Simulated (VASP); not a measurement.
# Cd4Se (I4/m) in VASP: single point with PBE

Aim: the single point of Cd4Se with PBE.

Program: VASP 6.6.1. These are calculated values, not measurements. Logs are shortened: lines on timing, memory, paths and dates and some standing lists are left out, and cuts for length are marked.

### 1 The cell of the first run

It takes space group I4/m (No. 87, tetragonal). The conventional cell has a = 7.186 Å, b = 7.186 Å, c = 4.493 Å, α = 90.00°, β = 90.00°, γ = 90.00°. Cd (site symmetry m) has 9 Cd at 3.18 to 3.22 Å and 3 Se at 3.20 to 3.22 Å within 4.2 Å. Se (site symmetry 4/m) has 12 Cd at 3.20 to 3.22 Å within 4.2 Å.

### 2 Single point, PBE

Input file INCAR:

```
  PREC = Accurate
  ENCUT = 500
  EDIFF = 1E-6
  ISMEAR = 0
  SIGMA = 0.2
  LREAL = False
  LASPH = True
  NELM = 120
  ALGO = Normal
  ISIF = 2
  LWAVE = False
  LCHARG = False
  GGA = PE
  NBANDS = 35
  GGA_COMPAT = False
```

Input file KPOINTS:

```
Automatic mesh
0
Gamma
  4 4 4
```

Input file POSCAR:

```
Cd4Se
1.0
   -3.5931332692      3.5931332692      2.2462809243
    3.5931332692     -3.5931332692      2.2462809243
    3.5931332692      3.5931332692     -2.2462809243
Cd Se
4 1
Direct
    0.4020316017      0.8017933083      0.2038249101
    0.1982066917      0.4020316017      0.6002382934
    0.5979683983      0.1982066917      0.7961750899
    0.8017933083      0.5979683983      0.3997617066
    0.0000000000      0.0000000000      0.0000000000
```

Potentials or basis: VASP PAW PBE potentials, release 64 (Cd, Se).

Run with:

```sh
$ cat potpaw_PBE.64/Cd/POTCAR potpaw_PBE.64/Se/POTCAR > POTCAR
$ mpirun -np 1 vasp_std > vasp.out
```

OUTCAR:

```text
PREC = Accurate
   ENCUT = 500
   EDIFF = 1E-6
   ISMEAR = 0
   LREAL = False
   LASPH = True
   NELM = 120
   ISIF = 2
   GGA = PE

 ion  position               nearest neighbor table
   1  0.402  0.802  0.204-   2 3.18   4 3.18   2 3.18   4 3.18   3 3.18   5 3.20   5 3.20   3 3.22
                             3 3.22   5 3.22   4 3.22   2 3.22
   2  0.198  0.402  0.600-   1 3.18   3 3.18   1 3.18   3 3.18   4 3.18   5 3.20   5 3.20   4 3.22
                             4 3.22   5 3.22   3 3.22   1 3.22
   3  0.598  0.198  0.796-   4 3.18   2 3.18   4 3.18   2 3.18   1 3.18   5 3.20   5 3.20   1 3.22
                             1 3.22   5 3.22   2 3.22   4 3.22
   4  0.802  0.598  0.400-   3 3.18   1 3.18   3 3.18   1 3.18   2 3.18   5 3.20   5 3.20   2 3.22
                             2 3.22   5 3.22   1 3.22   3 3.22
   5  0.000  0.000  0.000-   4 3.20   2 3.20   4 3.20   2 3.20   3 3.20   1 3.20   1 3.20   3 3.20
                             4 3.22   2 3.22   3 3.22   1 3.22

  LATTYP: Found a body centered tetragonal cell.
 ALAT       =     7.1862665384
 C/A-ratio  =     0.6251593682

  Lattice vectors:

 A1 = (  -3.5931332692,   3.5931332692,   2.2462809243)
 A2 = (   3.5931332692,  -3.5931332692,   2.2462809243)
 A3 = (   3.5931332692,   3.5931332692,  -2.2462809243)

Analysis of symmetry for initial positions (statically):
=====================================================================
 Subroutine PRICEL returns:
 Original cell was already a primitive cell.

 Routine SETGRP: Setting up the symmetry group for a
 body centered tetragonal supercell.

 Subroutine GETGRP returns: Found  8 space group operations
 (whereof  8 operations were pure point group operations)
 out of a pool of 16 trial point group operations.

The static configuration has the point symmetry C_4h.

Analysis of symmetry for dynamics (positions and initial velocities):
=====================================================================
 Subroutine PRICEL returns:
 Original cell was already a primitive cell.

 Routine SETGRP: Setting up the symmetry group for a
 body centered tetragonal supercell.

 Subroutine GETGRP returns: Found  8 space group operations
 (whereof  8 operations were pure point group operations)
 out of a pool of 16 trial point group operations.

The dynamic configuration has the point symmetry C_4h.

 Subroutine INISYM returns: Found  8 space group operations
 (whereof  8 operations are pure point group operations),
 and found     1 'primitive' translations

----------------------------------------------------------------------------------------

                                     Primitive cell

  volume of cell :     116.0034

  direct lattice vectors                    reciprocal lattice vectors
    -3.593133269  3.593133269  2.246280924     0.000000000  0.139154315  0.222590146
     3.593133269 -3.593133269  2.246280924     0.139154315  0.000000000  0.222590146
     3.593133269  3.593133269 -2.246280924     0.139154315  0.139154315  0.000000000

  length of vectors
     5.555806996  5.555806996  5.555806996     0.262507708  0.262507708  0.196793920

  position of ions in fractional coordinates (direct lattice)
     0.402031602  0.801793308  0.203824910
     0.198206692  0.402031602  0.600238293
     0.597968398  0.198206692  0.796175090
     0.801793308  0.597968398  0.399761707
     0.000000000  0.000000000  0.000000000

  ion indices of the primitive-cell ions
   primitive index   ion index
                 1           1
                 2           2
                 3           3
                 4           4
                 5           5

----------------------------------------------------------------------------------------

 KPOINTS: Automatic mesh

Automatic generation of k-mesh.
 Grid dimensions read from file:
 generate k-points for:    4    4    4

 Generating k-lattice:

  Cartesian coordinates                     Fractional coordinates (reciprocal lattice)
     0.000000000  0.034788579  0.055647537     0.250000000  0.000000000 -0.000000000
     0.034788579  0.000000000  0.055647537     0.000000000  0.250000000 -0.000000000
     0.034788579  0.034788579  0.000000000     0.000000000  0.000000000  0.250000000

  Length of vectors
     0.065626927  0.065626927  0.049198480

  Shift w.r.t. Gamma in fractional coordinates (k-lattice)
     0.000000000  0.000000000  0.000000000

 Subroutine IBZKPT returns following result:
 ===========================================

 Found     14 irreducible k-points:

 Following reciprocal coordinates:
            Coordinates               Weight
  0.000000  0.000000  0.000000      1.000000
  0.250000  0.000000 -0.000000      8.000000
  0.500000  0.000000 -0.000000      4.000000
  0.250000  0.250000 -0.000000      8.000000
  0.500000  0.250000 -0.000000      8.000000
 -0.250000  0.500000 -0.000000      8.000000
 -0.250000  0.250000  0.000000      4.000000
  0.500000  0.500000 -0.000000      2.000000
  0.250000  0.250000  0.250000      2.000000
 -0.250000  0.250000  0.250000      4.000000
  0.500000  0.500000  0.250000      4.000000
 -0.250000  0.500000  0.250000      8.000000
 -0.250000 -0.250000  0.250000      2.000000
  0.500000  0.500000  0.500000      1.000000
   k-points           NKPTS =     14   k-points in BZ     NKDIM =     14   number of bands    NBANDS=     35
   number of dos      NEDOS =    301   number of ions     NIONS =      5
   total plane-waves  NPLWV =  74088
   dimension x,y,z NGX =    42 NGY =   42 NGZ =   42
   dimension x,y,z NGXF=    84 NGYF=   84 NGZF=   84
   ions per type =               4   1
   NGX,Y,Z   is equivalent  to a cutoff of  12.57, 12.57, 12.57 a.u.
   NGXF,Y,Z  is equivalent  to a cutoff of  25.14, 25.14, 25.14 a.u.
 SYSTEM =  unknown system
   PREC   = accura    normal or accurate (medium, high low for compatibility)
   ISTART =      0    job   : 0-new  1-cont  2-samecut
   ICHARG =      2    charge: 1-file 2-atom 10-const
   ISPIN  =      1    spin polarized calculation?
   LNONCOLLINEAR =      F non collinear calculations
   LSORBIT =      F    spin-orbit coupling
   LASPH  =      T    aspherical Exc in radial PAW
   ENCUT  =  500.0 eV  36.75 Ry    6.06 a.u.  10.13 10.13 10.13*2*pi/ulx,y,z
   NELM   =    120;   NELMIN=  2; NELMDL= -5     # of ELM steps
   EDIFF  = 0.1E-05   stopping-criterion for ELM
   LREAL  =      F    real-space projection
   EDIFFG = 0.1E-04   stopping-criterion for IOM
   NSW    =      0    number of steps for IOM
   IBRION =     -1    ionic relax: 0-MD 1-quasi-New 2-CG
   NFREE  =      0    steps in history (QN), initial steepest desc. (CG)
   ISIF   =      2    stress and relaxation
   ISYM   =      2    0-nonsym 1-usesym 2-fastsym
   POTIM  = 0.5000    time-step for ionic-motion
   TEBEG  =    0.0;   TEEND  =   0.0 temperature during run
   PSTRESS=    0.0 pullay stress
   NELECT =      54.0000    total number of electrons
   NUPDOWN=      -1.0000    fix difference up-down
   EMIN   =  10.00;   EMAX   =-10.00  energy-range for DOS
   EFERMI =   0.00;   METHOD = LEGACY
   ISMEAR =     0;   SIGMA  =   0.20  broadening in eV -4-tet -1-fermi 0-gaus
   EFERMI_NEDOS =   21; number of points for ismear=-14 and -15
   IALGO  =     38    algorithm
   IMIX   =      4    mixing-type and parameters
     AMIX     =   0.40;   BMIX     =  1.00
     AMIX_MAG =   1.60;   BMIX_MAG =  1.00
  volume/ion in A,a.u.               =      23.20       156.57
  Fermi-wavevector in a.u.,A,eV,Ry     =   1.268769  2.397626 21.902311  1.609774
  Thomas-Fermi vector in A             =   2.401846
   LORBIT       =      0    0 simple, 1 ext, 2 COOP (PROOUT), +10 PAW based schemes
   GGA     = PE    functional components
   LHFCALC =     F    Hartree Fock is set to
   AEXX    =    0.0000 exact exchange contribution
   IVDW    =     0    specifies the selected vdW correction
   LEPSILON=     F    determine dielectric tensor
   LRPA    =     F    only Hartree local field effects (RPA)
 non-spin polarized calculation
 Gauss-broadening in eV      SIGMA  =   0.20
  energy-cutoff  :      500.00
  volume of cell :      116.00
 maximum number of plane-waves:      2960
 NGX is ok and might be reduce to    42

 number of electron      54.0000005 magnetization

 Free energy of the ion-electron system (eV)
  ---------------------------------------------------
  ext. energy  EPLUGINS =         0.00000000
  ---------------------------------------------------
  free energy    TOTEN  =        -6.40927007 eV

  energy without entropy =       -6.36676764  energy(sigma->0) =       -6.38801886

 E-fermi :   2.8005     XC(G=0): -10.5036

 val. band max:        2.7968691570   @ k =   0.5000   0.2500  -0.0000
 cond. band min:       2.8598800933   @ k =  -0.2500   0.2500   0.2500
 fundamental gap:      0.0630109364
 Fermi energy:         2.8004979310

 k-point     1 :       0.0000    0.0000    0.0000
  band No.  band energies     occupation
      1     -10.4507      2.00000
      2      -6.3120      2.00000
      3      -6.3055      2.00000
      4      -6.3055      2.00000
      5      -6.2985      2.00000
      6      -6.1793      2.00000
[... 27 lines left out ...]
     34       7.4138      0.00000
     35       7.4138      0.00000

 k-point     2 :       0.2500    0.0000   -0.0000
  band No.  band energies     occupation
      1     -10.3399      2.00000
      2      -6.3684      2.00000
      3      -6.3031      2.00000
      4      -6.2522      2.00000
      5      -6.2307      2.00000
      6      -6.2068      2.00000
[... 27 lines left out ...]
     34       8.3942      0.00000
     35      10.2057      0.00000

 k-point     3 :       0.5000    0.0000   -0.0000
  band No.  band energies     occupation
      1     -10.2324      2.00000
      2      -6.3205      2.00000
      3      -6.3142      2.00000
      4      -6.2915      2.00000
      5      -6.1907      2.00000
      6      -6.1335      2.00000
[... 27 lines left out ...]
     34       8.7200      0.00000
     35       9.4807      0.00000
[... 343 lines left out ...]
 k-point    13 :      -0.2500   -0.2500    0.2500
  band No.  band energies     occupation
      1     -10.2352      2.00000
      2      -6.3749      2.00000
      3      -6.2610      2.00000
      4      -6.2610      2.00000
      5      -6.1840      2.00000
      6      -6.1704      2.00000
[... 27 lines left out ...]
     34       9.2687      0.00000
     35      10.4565      0.00000

 k-point    14 :       0.5000    0.5000    0.5000
  band No.  band energies     occupation
      1     -10.2881      2.00000
      2      -6.5052      2.00000
      3      -6.4584      2.00000
      4      -6.4219      2.00000
      5      -6.4164      2.00000
      6      -6.2396      2.00000
[... 27 lines left out ...]
     34       9.4844      0.00000
     35       9.4844      0.00000

------------------------ aborting loop because EDIFF is reached ----------------------------------------

  FORCE on cell =-STRESS in cart. coord.  units (eV):
  Direction    XX          YY          ZZ          XY          YZ          ZX
  --------------------------------------------------------------------------------------
  -------------------------------------------------------------------------------------
  Total        0.2632058      0.2632058     -0.0287986     -0.0000000      0.0000000      0.0000000
  in kB        3.6352586      3.6352586     -0.3977516     -0.0000004      0.0000000      0.0000000
  external PRESSURE =       2.2909219 kB  Pullay stress =       0.0000000 kB

 VOLUME and BASIS-vectors are now :
 -----------------------------------------------------------------------------
  energy-cutoff  :      500.00
  volume of cell :      116.00
      direct lattice vectors                 reciprocal lattice vectors
    -3.593133269  3.593133269  2.246280924     0.000000000  0.139154315  0.222590146
     3.593133269 -3.593133269  2.246280924     0.139154315  0.000000000  0.222590146
     3.593133269  3.593133269 -2.246280924     0.139154315  0.139154315  0.000000000

 POSITION                                       TOTAL-FORCE (eV/Angst)
 -----------------------------------------------------------------------------------
      2.16877     -0.70403      2.24628        -0.001751      0.023341      0.000000
      2.88911      1.42437      0.00000         0.023341      0.001751      0.000000
      1.42437      4.29716      0.00000         0.001751     -0.023341     -0.000000
      0.70403      2.16877      2.24628        -0.023341     -0.001751      0.000000
      0.00000      0.00000      0.00000         0.000000      0.000000     -0.000000
 -----------------------------------------------------------------------------------
    total drift:                               -0.000000     -0.000000      0.000000

  FREE ENERGIE OF THE ION-ELECTRON SYSTEM (eV)
  ---------------------------------------------------
  free  energy   TOTEN  =        -6.4092700673 eV

  energy  without entropy=       -6.3667676444  energy(sigma->0) =       -6.38801886
```

Wall time 55 s (1 thread of Intel Xeon (Emerald Rapids), shared host); peak memory 0.27 GiB.

Results:

| Quantity | Value |
| --- | --- |
| Free energy | -6.4093 eV |
| Pressure | 0.2 GPa |
| Largest force | 0.023 eV/Å |
| Band gap on the k mesh | zero (bands 27 and 28 overlap by 1.64 eV) |

Forces on the atoms (eV/Å):
```
Cd  -0.002  0.023  0.000
Cd   0.023  0.002  0.000
Cd   0.002 -0.023  0.000
Cd  -0.023 -0.002  0.000
Se   0.000  0.000  0.000
```

Stress tensor (GPa, compression positive):
```
 0.36  0.00  0.00
 0.00  0.36  0.00
 0.00  0.00 -0.04
```

Caveat: the k points lie up to 0.41 Å⁻¹ apart, too coarse for converged energies and pressures of a metal.

The gap in the log of VASP goes by the Fermi energy; the results here count the filled bands.